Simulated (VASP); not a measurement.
Wanted: the native input for a VASP 6.6.1 run.

```
Task                   : single point
Functional             : PBE
Potentials or basis    : VASP PAW PBE potentials, release 64 (Ca_sv, O)
Cutoff                 : 600 eV
k mesh                 : 8 × 8 × 6
Occupations            : gaussian, width 0.02 eV
Spin                   : no spin polarisation
Dipole correction      : no
Further INCAR settings : ALGO = Normal; EDIFF = 1e-06; NBANDS = 24
```

The structure of CaO lies in POSCAR:

```
CaO
1.0
    3.4158420874      0.0000000000      0.0000000000
    0.0000000000      3.4158420874      0.0000000000
    0.0000000000      0.0000000000      4.8307302270
Ca O
2 2
Direct
    0.0000000000      0.0000000000      0.0000000000
    0.5000000000      0.5000000000      0.5000000000
    0.5000000000      0.5000000000      0.0000000000
    0.0000000000      0.0000000000      0.5000000000
```

These files were run (other wordings do the same):

INCAR

```
SYSTEM = CaO
PREC     = Accurate       ! precision mode
ENCUT    = 600            ! plane-wave cutoff, eV
EDIFF    = 1E-6           ! SCF threshold, eV
ISMEAR   = 0              ! smearing method
SIGMA    = 0.02           ! smearing width, eV
LREAL    = .FALSE.        ! projectors in reciprocal space
LASPH    = .TRUE.         ! aspherical terms in the spheres
NELM     = 120            ! most SCF steps
ALGO     = Normal         ! electronic algorithm
ISIF     = 2              ! what is computed and relaxed
LWAVE    = .FALSE.        ! write WAVECAR
LCHARG   = .FALSE.        ! write CHGCAR
GGA      = PE             ! functional
NBANDS   = 24             ! bands
GGA_COMPAT= .FALSE.
```

KPOINTS

```
regular mesh
0
G
  8 8 6
  0 0 0
```

Potentials or basis: VASP PAW PBE potentials, release 64 (Ca_sv, O).

The run is started by

```console
$ cat potpaw_PBE.64/Ca_sv/POTCAR potpaw_PBE.64/O/POTCAR > POTCAR
$ mpirun -np 1 vasp_std > vasp.out
```

It gave:

```json
{
  "Pressure": "0.5 GPa",
  "Band gap on the k mesh": "3.64 eV"
}
```

Wall time 100 s on 1 thread of Intel Xeon 8481C (shared host), peak memory 0.23 GiB.
